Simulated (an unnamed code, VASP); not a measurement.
# Ir: VASP beside the unnamed code

```
Ir
1.0
    -1.54334    1.54334    1.54334
     1.54334   -1.54334    1.54334
     1.54334    1.54334   -1.54334
Ir
1
Direct
  0.00000 0.00000 0.00000
```

Alike in both runs: functional r2SCAN; k mesh 10 × 10 × 10; occupations gaussian, width 0.1 eV; no spin polarisation.

The unnamed code relaxed the structure, and its values are those at the end. VASP's run is a single point on that final structure, the one shown.

|  | VASP | unnamed code |
| --- | --- | --- |
| version | VASP 6.6.1 | unnamed code |
| potentials or method | VASP PAW PBE potentials, release 64 (Ir_sv_GW) | scalar-relativistic, plane waves, PAW |
| plane-wave cutoff (eV) | 620 | 500 |
| valence electrons in the cell | 17 | 17 |

|  | VASP | unnamed code | unnamed code less VASP |
| --- | --- | --- | --- |
| gap on the k mesh at the Fermi level (eV) | none | none | - |
| pressure (GPa) | -0.6 | 0.2 | +0.84 |

VASP's potentials were made for PBE, not for r2SCAN. A gap of «none» marks a metal or a gap that the smearing closes.

Neither program's run includes spin-orbit coupling.

Time and hardware:

- unnamed code: 5.4 s of wall time on 1 thread of an Intel Xeon 6975P-C (Granite Rapids), started by `dft run input.yaml --threads 1 --pin off --max-ram 2560MiB --backend cpu --events-out ev --progress --plain --runs-dir out`.

Each time is that of a single run on a shared host, so it is rough. The unnamed code's time covers its whole relaxation, of 5 steps. The unnamed code was a development build. These times show the scale of the cost.
